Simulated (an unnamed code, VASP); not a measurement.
**Ge: VASP beside the unnamed code**

File INCAR:

```
  PREC = Accurate
  ENCUT = 520
  EDIFF = 1E-6
  ISMEAR = 0
  SIGMA = 0.1
  LREAL = False
  LASPH = True
  NELM = 80
  ALGO = Normal
  ISIF = 2
  LWAVE = False
  LCHARG = True
  LDIPOL = True
  IDIPOL = 3
  DIPOL = 0.5 0.5 0.500
  LELF = True
  LVHAR = True
  LVACPOTAV = True
  NBANDS = 21
```

The input KPOINTS:

```
Automatic mesh
0
Gamma
  12 12 1
```

Contents of POSCAR:

```
Ge
1.0
    4.0850000000      0.0000000000      0.0000000000
   -2.0425000000      3.5377137745      0.0000000000
    0.0000000000      0.0000000000     28.0000000000
Ge
2
Direct
    0.3333333333      0.6666666667      0.5127500000
    0.6666666667      0.3333333333      0.4872500000
```

Input for the unnamed code:

```yaml
crystal:
  lattice:
    - [4.085, 0.0, 0.0]
    - [-2.0425, 3.5377137745, 0.0]
    - [0.0, 0.0, 28.0]
  atoms:
    - { symbol: Ge, position: [0.3333333333, 0.6666666667, 0.51275] }
    - { symbol: Ge, position: [0.6666666667, 0.3333333333, 0.48725] }
  periodic: [true, true, false]
basis:
  ecutwfc: 420
kpoints:
  mp_grid: { grid: [12, 12, 1] }
hamiltonian:
  xc: lda
  pseudopotentials: { kind: paw, paw: { folder: soft_1 } }
scf:
  occupations: { method: gaussian, width: 0.1 }
output:
  forces: true
  stress: true
  eigenvalues: true
```

Alike in both runs: task single point; functional LDA; k mesh 12 × 12 × 1; occupations gaussian, width 0.1 eV; no spin polarisation.

|  | VASP | unnamed code |
| --- | --- | --- |
| version | VASP 6.6.1 | unnamed code |
| potentials or method | VASP PAW LDA potentials, release 64 (Ge_d), cutoff 520 eV | scalar-relativistic, plane waves, PAW |
| valence electrons in the cell | 28 | 28 |

The unnamed code gave:

| Quantity | Value |
| --- | --- |
| gap on the k mesh at the Fermi level (eV) | none |
| rms of the force components (eV/Å) | 0.260 |
| work function, face that differs most (eV) | 4.73 |

Problem. Which values does VASP return?

Solution. gap on the k mesh at the Fermi level (eV): none; rms of the force components (eV/Å): 0.254; work function, face that differs most (eV): 4.74.

LDA's correlation is that of Perdew and Zunger in VASP and of Perdew and Wang (1992) in the unnamed code. Atom by atom the forces differ by 0.006 eV/Å (rms over components). A gap of «none» marks a metal or a gap that the smearing closes.

Cost of the runs:

|  | VASP | unnamed code |
| --- | --- | --- |
| wall time | not given | 6 s |
| run on | 1 core | 1 thread |
| processor | AMD EPYC 7R43 (Zen 3) | Arm Neoverse V2 |
| launch command | `mpirun -np 1 vasp_std > vasp.out` | `dft run input.yaml --threads 1 --pin off --max-ram 3072MiB --backend cpu --events-out ev --progress --plain --runs-dir out` |

Each time is that of a single run on a shared host, so it is rough. A run may also have computed things that aren't shown. The unnamed code was a development build. These times show the scale of the cost.
